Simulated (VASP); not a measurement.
Ge: single point with PBE+D3(BJ)

Ge, a slab with vacuum:

```
Ge
1.0
     4.02119    0.00000    0.00000
    -2.01060    3.48245    0.00000
     0.00000    0.00000   24.08000
Ge
2
Direct
  0.33333 0.66667 0.65814
  0.66667 0.33333 0.68682
```

- Program: VASP 6.6.1
- Task: single point
- Functional: PBE
- Dispersion: D3(BJ)
- Potentials or basis: VASP PAW PBE potentials, release 64 (Ge_d)
- Cutoff: 410 eV
- k mesh: 12 × 12 × 1
- Occupations: gaussian, width 0.04 eV
- Spin: no spin polarisation

```yaml
Largest_force: 0.019 eV/Å
Band_gap_on_the_k_mesh: zero (filled and empty bands touch)
Dispersion_energy_per_atom: -0.154 eV
```

Forces in eV/Å, atoms in the order of the input:
```
Ge   0.000  0.000  0.019
Ge   0.000  0.000 -0.019
```

Levels at points of the mesh, in eV from the Fermi level:
| k point | band 11 | band 12 | band 13 | band 14 | band 15 | band 16 | band 17 | band 18 |
| --- | --- | --- | --- | --- | --- | --- | --- | --- |
| (0.00, 0.00, 0.00) | -11.30 | -3.53 | -0.42 | -0.42 | 0.61 | 2.29 | 3.92 | 3.92 |
| (0.50, 0.00, 0.00) | -9.24 | -7.40 | -1.97 | -1.17 | 0.69 | 1.69 | 5.46 | 6.35 |

It took 4 min on 1 thread of Intel Xeon 8481C, on a shared host, peak memory 0.38 GiB.
